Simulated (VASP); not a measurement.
# WSeS in VASP: single point with PBEsol

Aim: the single point of WSeS with PBEsol.

All numbers are computed with VASP 6.6.1; they aren't measurements. Logs are shortened: lines on timing, memory, paths and dates and some standing lists are left out, and cuts for length are marked.

## 1. The cell of the first run

The cell holds a slab with vacuum, 3 atoms: a = 3.239 Å, b = 3.239 Å, c = 25.160 Å, α = 90.00°, β = 90.00°, γ = 120.00°.

## 2. Single point, PBEsol

Input file INCAR:

```
PREC     = Accurate       # precision mode
ENCUT    = 400            # plane-wave cutoff, eV
EDIFF    = 1E-6           # SCF threshold, eV
ISMEAR   = 0              # smearing method
SIGMA    = 0.04           # smearing width, eV
LREAL    = False          # projectors in reciprocal space
LASPH    = True           # aspherical terms in the spheres
NELM     = 120            # most SCF steps
ALGO     = Normal         # electronic algorithm
ISIF     = 2              # what is computed and relaxed
LWAVE    = False          # write WAVECAR
LCHARG   = False          # write CHGCAR
LDIPOL   = True         
IDIPOL   = 3            
DIPOL    = 0.5 0.5 0.630
GGA      = PS             # functional
NBANDS   = 20             # bands
GGA_COMPAT= False        
NELMDL   = -8
```

Input file KPOINTS:

```
regular mesh
0
Gamma
  12 12 1
```

Input file POSCAR:

```
WSeS
1.0
    3.2386405220      0.0000000000      0.0000000000
   -1.6193202610      2.8047449658      0.0000000000
    0.0000000000      0.0000000000     25.1600000000
S W Se
1 1 1
Direct
    0.3333333333      0.6666666667      0.5668656791
    0.6666666667      0.3333333333      0.6274122771
    0.3333333333      0.6666666667      0.6947438010
```

Potentials or basis: VASP PAW PBE potentials, release 64 (S, W_sv, Se).

Run with:

```
$ cat potpaw_PBE.64/S/POTCAR potpaw_PBE.64/W_sv/POTCAR potpaw_PBE.64/Se/POTCAR > POTCAR
$ mpirun -np 1 vasp_std > vasp.out
```

OUTCAR:

```text
PREC = Accurate
   ENCUT = 400
   EDIFF = 1E-6
   ISMEAR = 0
   LREAL = False
   LASPH = True
   NELM = 120
   ISIF = 2
   GGA = PS
   NELMDL = -8

 ion  position               nearest neighbor table
   1  0.333  0.667  0.567-   2 2.41   2 2.41   2 2.41
   2  0.667  0.333  0.627-   1 2.41   1 2.41   1 2.41   3 2.52   3 2.52   3 2.52
   3  0.333  0.667  0.695-   2 2.52   2 2.52   2 2.52

  LATTYP: Found a hexagonal cell.
 ALAT       =     3.2386405220
 C/A-ratio  =     7.7686917795

  Lattice vectors:

 A1 = (   3.2386405220,   0.0000000000,   0.0000000000)
 A2 = (  -1.6193202610,   2.8047449658,   0.0000000000)
 A3 = (   0.0000000000,   0.0000000000,  25.1600000000)

Analysis of symmetry for initial positions (statically):
=====================================================================
 Subroutine PRICEL returns:
 Original cell was already a primitive cell.

 Routine SETGRP: Setting up the symmetry group for a
 hexagonal supercell.

 Subroutine GETGRP returns: Found  6 space group operations
 (whereof  6 operations were pure point group operations)
 out of a pool of 24 trial point group operations.

The static configuration has the point symmetry C_3v.

Analysis of symmetry for dynamics (positions and initial velocities):
=====================================================================
 Subroutine PRICEL returns:
 Original cell was already a primitive cell.

 Routine SETGRP: Setting up the symmetry group for a
 hexagonal supercell.

 Subroutine GETGRP returns: Found  6 space group operations
 (whereof  6 operations were pure point group operations)
 out of a pool of 24 trial point group operations.

The dynamic configuration has the point symmetry C_3v.

 Subroutine INISYM returns: Found  6 space group operations
 (whereof  6 operations are pure point group operations),
 and found     1 'primitive' translations

----------------------------------------------------------------------------------------

                                     Primitive cell

  volume of cell :     228.5424

  direct lattice vectors                    reciprocal lattice vectors
     3.238640522  0.000000000  0.000000000     0.308771533  0.178269328  0.000000000
    -1.619320261  2.804744966  0.000000000     0.000000000  0.356538656  0.000000000
     0.000000000  0.000000000 25.160000000     0.000000000  0.000000000  0.039745628

  length of vectors
     3.238640522  3.238640522 25.160000000     0.356538656  0.356538656  0.039745628

  position of ions in fractional coordinates (direct lattice)
     0.333333333  0.666666667  0.566865679
     0.666666667  0.333333333  0.627412277
     0.333333333  0.666666667  0.694743801

  ion indices of the primitive-cell ions
   primitive index   ion index
                 1           1
                 2           2
                 3           3

----------------------------------------------------------------------------------------

 KPOINTS: regular mesh

Automatic generation of k-mesh.
 Grid dimensions read from file:
 generate k-points for:   12   12    1

 Generating k-lattice:

  Cartesian coordinates                     Fractional coordinates (reciprocal lattice)
     0.025730961  0.014855777  0.000000000     0.083333333  0.000000000  0.000000000
     0.000000000  0.029711555  0.000000000     0.000000000  0.083333333  0.000000000
     0.000000000  0.000000000  0.039745628     0.000000000  0.000000000  1.000000000

  Length of vectors
     0.029711555  0.029711555  0.039745628

  Shift w.r.t. Gamma in fractional coordinates (k-lattice)
     0.000000000  0.000000000  0.000000000

 Subroutine IBZKPT returns following result:
 ===========================================

 Found     19 irreducible k-points:

 Following reciprocal coordinates:
            Coordinates               Weight
  0.000000  0.000000  0.000000      1.000000
  0.083333  0.000000  0.000000      6.000000
  0.166667  0.000000  0.000000      6.000000
  0.250000  0.000000  0.000000      6.000000
  0.333333  0.000000  0.000000      6.000000
  0.416667  0.000000  0.000000      6.000000
[... 11 lines left out ...]
  0.333333  0.250000  0.000000     12.000000
  0.333333  0.333333  0.000000      2.000000
   k-points           NKPTS =     19   k-points in BZ     NKDIM =     19   number of bands    NBANDS=     20
   number of dos      NEDOS =    301   number of ions     NIONS =      3
   total plane-waves  NPLWV =  96768
   dimension x,y,z NGX =    24 NGY =   24 NGZ =  168
   dimension x,y,z NGXF=    48 NGYF=   48 NGZF=  336
   ions per type =               1   1   1
   NGX,Y,Z   is equivalent  to a cutoff of  12.32, 12.32, 11.10 a.u.
   NGXF,Y,Z  is equivalent  to a cutoff of  24.64, 24.64, 22.20 a.u.
 SYSTEM =  unknown system
   PREC   = accura    normal or accurate (medium, high low for compatibility)
   ISTART =      0    job   : 0-new  1-cont  2-samecut
   ICHARG =      2    charge: 1-file 2-atom 10-const
   ISPIN  =      1    spin polarized calculation?
   LNONCOLLINEAR =      F non collinear calculations
   LSORBIT =      F    spin-orbit coupling
   LASPH  =      T    aspherical Exc in radial PAW
   ENCUT  =  400.0 eV  29.40 Ry    5.42 a.u.   5.28  5.28 41.03*2*pi/ulx,y,z
   NELM   =    120;   NELMIN=  2; NELMDL= -8     # of ELM steps
   EDIFF  = 0.1E-05   stopping-criterion for ELM
   LREAL  =      F    real-space projection
   EDIFFG = 0.1E-04   stopping-criterion for IOM
   NSW    =      0    number of steps for IOM
   IBRION =     -1    ionic relax: 0-MD 1-quasi-New 2-CG
   NFREE  =      0    steps in history (QN), initial steepest desc. (CG)
   ISIF   =      2    stress and relaxation
   ISYM   =      2    0-nonsym 1-usesym 2-fastsym
   POTIM  = 0.5000    time-step for ionic-motion
   TEBEG  =    0.0;   TEEND  =   0.0 temperature during run
   PSTRESS=    0.0 pullay stress
   NELECT =      26.0000    total number of electrons
   NUPDOWN=      -1.0000    fix difference up-down
   EMIN   =  10.00;   EMAX   =-10.00  energy-range for DOS
   EFERMI =   0.00;   METHOD = LEGACY
   ISMEAR =     0;   SIGMA  =   0.04  broadening in eV -4-tet -1-fermi 0-gaus
   EFERMI_NEDOS =   21; number of points for ismear=-14 and -15
   IALGO  =     38    algorithm
   IMIX   =      4    mixing-type and parameters
     AMIX     =   0.40;   BMIX     =  1.00
     AMIX_MAG =   1.60;   BMIX_MAG =  1.00
  volume/ion in A,a.u.               =      76.18       514.09
  Fermi-wavevector in a.u.,A,eV,Ry     =   0.793251  1.499026  8.561417  0.629246
  Thomas-Fermi vector in A             =   1.899149
   LORBIT       =      0    0 simple, 1 ext, 2 COOP (PROOUT), +10 PAW based schemes
   GGA     = PS    functional components
   LHFCALC =     F    Hartree Fock is set to
   AEXX    =    0.0000 exact exchange contribution
   IVDW    =     0    specifies the selected vdW correction
   LEPSILON=     F    determine dielectric tensor
   LRPA    =     F    only Hartree local field effects (RPA)
 non-spin polarized calculation
 Gauss-broadening in eV      SIGMA  =   0.04
  energy-cutoff  :      400.00
  volume of cell :      228.54
 maximum number of plane-waves:      4176
 NGX is ok and might be reduce to    24
   NGX = 11   NGY = 11   NGZ = 83

 dipolmoment           0.000000      0.000000      0.000017 electrons x Angstroem

 number of electron      26.0000003 magnetization

 dipolmoment           0.000000      0.000000     -0.033573 electrons x Angstroem

 Free energy of the ion-electron system (eV)
  ---------------------------------------------------
  ext. energy  EPLUGINS =         0.00000000
  ---------------------------------------------------
  free energy    TOTEN  =       -24.20499087 eV

  energy without entropy =      -24.20499087  energy(sigma->0) =      -24.20499087

 E-fermi :  -2.2729     XC(G=0):  -3.1382

 val. band max:       -2.5686280503   @ k =   0.3333   0.3333   0.0000
 cond. band min:      -0.8711399430   @ k =   0.3333   0.3333   0.0000
 fundamental gap:      1.6974881073
 Fermi energy:        -2.2728590528

 k-point     1 :       0.0000    0.0000    0.0000
  band No.  band energies     occupation
      1     -76.4961      2.00000
      2     -40.7456      2.00000
      3     -40.6046      2.00000
      4     -40.6045      2.00000
      5     -17.3904      2.00000
      6     -15.8117      2.00000
[... 12 lines left out ...]
     19       2.6465      0.00000
     20       2.9364      0.00000

 k-point     2 :       0.0833    0.0000    0.0000
  band No.  band energies     occupation
      1     -76.4952      2.00000
      2     -40.7421      2.00000
      3     -40.6237      2.00000
      4     -40.6090      2.00000
      5     -17.2804      2.00000
      6     -15.7636      2.00000
[... 12 lines left out ...]
     19       2.9391      0.00000
     20       3.0727      0.00000

 k-point     3 :       0.1667    0.0000    0.0000
  band No.  band energies     occupation
      1     -76.4928      2.00000
      2     -40.7324      2.00000
      3     -40.6756      2.00000
      4     -40.6212      2.00000
      5     -16.9655      2.00000
      6     -15.6270      2.00000
[... 12 lines left out ...]
     19       3.4333      0.00000
     20       3.4790      0.00000

 k-point     4 :       0.2500    0.0000    0.0000
  band No.  band energies     occupation
      1     -76.4895      2.00000
      2     -40.7456      2.00000
      3     -40.7192      2.00000
      4     -40.6377      2.00000
      5     -16.4934      2.00000
      6     -15.4260      2.00000
[... 314 lines left out ...]
 k-point    18 :       0.3333    0.2500    0.0000
  band No.  band energies     occupation
      1     -76.4818      2.00000
      2     -40.8354      2.00000
      3     -40.7513      2.00000
      4     -40.6879      2.00000
      5     -15.0863      2.00000
      6     -14.8251      2.00000
[... 12 lines left out ...]
     19       4.9064      0.00000
     20       6.2932      0.00000

 k-point    19 :       0.3333    0.3333    0.0000
  band No.  band energies     occupation
      1     -76.4813      2.00000
      2     -40.8139      2.00000
      3     -40.7845      2.00000
      4     -40.6861      2.00000
      5     -14.9955      2.00000
      6     -14.7788      2.00000
[... 12 lines left out ...]
     19       4.2387      0.00000
     20       6.5974      0.00000

------------------------ aborting loop because EDIFF is reached ----------------------------------------

 vacuum level on the upper side and lower side of the slab       (xc-potential included)        -0.333         0.320

  FORCE on cell =-STRESS in cart. coord.  units (eV):
  Direction    XX          YY          ZZ          XY          YZ          ZX
  --------------------------------------------------------------------------------------
  -------------------------------------------------------------------------------------
  Total       -0.8413728     -0.8413728      0.0723437     -0.0000000      0.0000000      0.0000000
  in kB       -5.8983737     -5.8983737      0.5071593     -0.0000000      0.0000000      0.0000000
  external PRESSURE =      -3.7631960 kB  Pullay stress =       0.0000000 kB

 VOLUME and BASIS-vectors are now :
 -----------------------------------------------------------------------------
  energy-cutoff  :      400.00
  volume of cell :      228.54
      direct lattice vectors                 reciprocal lattice vectors
     3.238640522  0.000000000  0.000000000     0.308771533  0.178269328  0.000000000
    -1.619320261  2.804744966  0.000000000     0.000000000  0.356538656  0.000000000
     0.000000000  0.000000000 25.160000000     0.000000000  0.000000000  0.039745628

 POSITION                                       TOTAL-FORCE (eV/Angst)
 -----------------------------------------------------------------------------------
     -0.00000      1.86983     14.26234        -0.000000      0.000000      0.003688
      1.61932      0.93491     15.78569         0.000000     -0.000000     -0.065416
     -0.00000      1.86983     17.47975        -0.000000      0.000000      0.061728
 -----------------------------------------------------------------------------------
    total drift:                               -0.000000      0.000000     -0.000545

  FREE ENERGIE OF THE ION-ELECTRON SYSTEM (eV)
  ---------------------------------------------------
  free  energy   TOTEN  =       -24.2049908658 eV

  energy  without entropy=      -24.2049908658  energy(sigma->0) =      -24.20499087

 vacuum level on the upper side and lower side of the slab         2.538         3.242
```

Run time: 2.9 min. Hardware: 1 thread of Intel Xeon 8481C, shared host; peak memory 0.33 GiB.

What came out:

* Free energy: -24.2050 eV
* Largest force: 0.065 eV/Å
* Band gap on the k mesh: 1.70 eV

Forces on the atoms (eV/Å):
```
S    0.000  0.000  0.004
W    0.000  0.000 -0.065
Se   0.000  0.000  0.062
```

Levels at points of the mesh, in eV from the valence-band top:
| k point | band 9 | band 10 | band 11 | band 12 | band 13 | band 14 | band 15 | band 16 | band 17 | band 18 |
| --- | --- | --- | --- | --- | --- | --- | --- | --- | --- | --- |
| (0.00, 0.00, 0.00) | -2.74 | -2.17 | -1.30 | -1.30 | -0.03 | 2.97 | 2.97 | 3.26 | 3.26 | 4.55 |
| (0.50, 0.00, 0.00) | -4.27 | -3.25 | -2.08 | -1.02 | -0.90 | 2.66 | 3.02 | 3.88 | 4.69 | 4.84 |

Caveat: the PAW data sets were made with another functional, which shifts forces and pressure a little; spin-orbit coupling is left out, which moves the levels of the heavy elements.
